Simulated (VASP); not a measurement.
Set up this calculation in VASP 6.6.1, as the native input.

| Item | Value |
| --- | --- |
| Task | single point |
| Functional | r2SCAN |
| Dispersion | D3(BJ) |
| Potentials or basis | VASP PAW PBE potentials, release 64 (O, H, F) |
| Cutoff | 520 eV |
| k mesh | 1 × 1 × 1 |
| Occupations | fermi-dirac, width 0.02 eV |
| Spin | no spin polarisation |
| Dipole correction | no |
| Further INCAR settings | LREAL = Auto; ALGO = Normal; EDIFF = 1e-06; NBANDS = 44 |

System: H13O6F.

```
O H F
1.0
     6.17450    0.00000    0.00000
     0.00000    6.17450    0.00000
     0.00000    0.00000    6.17450
O H F
6 13 1
Cartesian
  1.3887 6.4285 3.5614
  2.8910 2.1048 5.0383
  2.6778 0.1927 1.0901
  3.8171 3.2014 1.8051
  5.0488 3.5326 5.6005
  1.6596 4.3103 5.5854
  0.5335 6.8388 3.8044
  1.4918 6.6667 2.6045
  2.5048 1.5094 4.3580
  2.9866 1.5110 5.8523
  3.5817 0.0371 1.2055
  2.3109 -0.6023 0.5816
  4.1879 3.3294 0.8896
  2.8732 3.3266 1.5516
  5.9725 3.4648 5.7327
  4.6920 2.8251 5.0642
  1.8280 3.3055 5.4387
  1.7981 4.7824 4.7720
  4.4110 1.8035 2.2884
  5.0829 1.0824 2.3922
```

The input as run:

POSCAR

```
H13O6F
1.0
    6.1745050000      0.0000000000      0.0000000000
    0.0000000000      6.1745050000      0.0000000000
    0.0000000000      0.0000000000      6.1745050000
O H F
6 13 1
Direct
    0.2249087174      1.0411360911      0.5767911760
    0.4682156707      0.3408856256      0.8159844392
    0.4336865870      0.0312089795      0.1765485654
    0.6182034025      0.5184869070      0.2923473218
    0.8176849804      0.5721268345      0.9070362725
    0.2687826797      0.6980802510      0.9045907324
    0.0864036874      1.1075867620      0.6161465575
    0.2416064122      1.0797140823      0.4218151900
    0.4056681467      0.2444568431      0.7058055666
    0.4836986933      0.2447159732      0.9478168695
    0.5800788889      0.0060085788      0.1952383227
    0.3742648196     -0.0975462810      0.0941937856
    0.6782567995      0.5392173138      0.1440763268
    0.4653328485      0.5387638361      0.2512913991
    0.9672840171      0.5611461971      0.9284468957
    0.7598989717      0.4575427504      0.8201791075
    0.2960561211      0.5353465581      0.8808317428
    0.2912136277      0.7745398214      0.7728554759
    0.7143892506      0.2920881917      0.3706208028
    0.8232076903      0.1753015019      0.3874318670
```

INCAR.step1

```
PREC = Accurate
ENCUT = 520
ISMEAR = -1
SIGMA = 0.02
LREAL = Auto
LASPH = T
NELM = 100
NBANDS = 44
GGA = PE
ALGO = Normal
EDIFF = 1E-4
LWAVE = T
LCHARG = F
```

INCAR.step2

```
PREC = Accurate
ENCUT = 520
EDIFF = 1E-6
ISMEAR = -1
SIGMA = 0.02
LREAL = Auto
LASPH = T
NELM = 100
ALGO = Normal
ISIF = 2
LWAVE = F
LCHARG = T
METAGGA = R2SCAN
LMIXTAU = T
IVDW = 12
VDW_S6 = 1.0
VDW_S8 = 0.78981345
VDW_A1 = 0.49484001
VDW_A2 = 5.73083694
LELF = T
LVHAR = T
NBANDS = 44
ISTART = 1
```

KPOINTS

```
Automatic mesh
0
Gamma
  1 1 1
```

Potentials or basis: VASP PAW PBE potentials, release 64 (O, H, F).

Launch:

```console
$ cat potpaw_PBE.64/O/POTCAR potpaw_PBE.64/H/POTCAR potpaw_PBE.64/F/POTCAR > POTCAR
$ cp INCAR.step1 INCAR
$ mpirun -np 1 vasp_gam > vasp.out
$ cp INCAR.step2 INCAR
$ mpirun -np 1 vasp_gam > vasp.out
```

It gave:

| Property | Result |
| --- | --- |
| Pressure | -0.8 GPa |
| Largest force | 3.327 eV/Å |
| Dispersion energy per atom | -0.014 eV |

Caveat: the k points lie up to 1.02 Å⁻¹ apart, too coarse for converged energies, forces and pressures; the PAW data sets were made with another functional, which shifts forces and pressure a little.

Run time: 2.1 min on 1 thread of Intel(R) Xeon(R) Platinum 8375C CPU @ 2.90GHz (Ice Lake) (shared host), peak memory 0.33 GiB.
